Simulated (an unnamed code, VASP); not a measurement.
# One calculation of MnS, two programs

```
Mn S
1.0
     0.00000    2.53221    2.53221
     2.53221    0.00000    2.53221
     2.53221    2.53221    0.00000
Mn S
1 1
Direct
  0.00000 0.00000 0.00000
  0.50000 0.50000 0.50000
```

Alike in both runs: task single point; functional BLYP; dispersion D3(BJ); k mesh 8 × 8 × 8; occupations gaussian, width 0.05 eV; collinear spin.

|  | VASP | unnamed code |
| --- | --- | --- |
| version | VASP 6.6.1 | unnamed code |
| potentials or method | VASP PAW PBE potentials, release 64 (Mn_pv, S) | scalar-relativistic, plane waves, PAW |
| plane-wave cutoff (eV) | 500 | 420 |
| valence electrons in the cell | 19 | 21 |

```csv
,VASP,unnamed code,unnamed code less VASP
gap on the k mesh at the Fermi level (eV),none,none,-
pressure (GPa),-3.6,-3.5,+0.11
net moment per atom (μB),2.18,2.19,+0.004
size of the moment on the site where the two differ most (μB),3.98,3.91,-0.071
```

VASP's potentials were made for PBE, not for BLYP. Site moments also hang on the region over which each program counts them. A gap of «none» marks a metal or a gap that the smearing closes. VASP's potentials hold 19 valence electrons a cell and the unnamed code's 21, so a difference there can come from the potentials and not from the codes. The unnamed code's warnings: dispersion switch in reach.

Run times:

|  | VASP | unnamed code |
| --- | --- | --- |
| wall time | not given | 1.6 s |
| run on | 1 core | 4 threads |
| processor | Intel Xeon 8259CL | Arm Neoverse V2 |
| launch command | `mpirun -np 1 vasp_std > vasp.out` | `dft run input.yaml --threads 4 --pin off --max-ram 8192MiB --backend cpu --events-out ev --progress --plain --runs-dir out` |

Each run was timed once on a shared host, so it is rough. A time includes anything else that the run computed. The unnamed code was a development build. These times show the scale of the cost.
